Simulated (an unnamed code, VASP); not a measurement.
## Two plane-wave programs on Sc

```
CELL_PARAMETERS angstrom
3.56429 0.00000 0.00000
-1.78215 3.08677 0.00000
0.00000 0.00000 4.53982
ATOMIC_POSITIONS crystal
Sc 0.33333 0.66667 0.25000
Sc 0.66667 0.33333 0.75000
```

Alike in both runs: task single point; functional PBEsol; k mesh 18 × 18 × 10; occupations gaussian, width 0.15 eV; no spin polarisation.

|  | VASP | unnamed code |
| --- | --- | --- |
| version | VASP 6.6.1 | unnamed code |
| potentials or method | VASP PAW PBE potentials, release 64 (Sc_sv) | scalar-relativistic, plane waves, PAW |
| plane-wave cutoff (eV) | 520 | 420 |
| valence electrons in the cell | 22 | 22 |

|  | VASP | unnamed code | unnamed code less VASP |
| --- | --- | --- | --- |
| gap on the k mesh at the Fermi level (eV) | none | none | - |
| pressure (GPa) | -2.4 | -2.4 | -0.01 |
| traceless stress, the component that is largest in VASP (GPa) | 8.18 | 8.18 | -0.001 |

VASP's potentials were made for PBE, not for PBEsol. A gap of «none» marks a metal or a gap that the smearing closes.
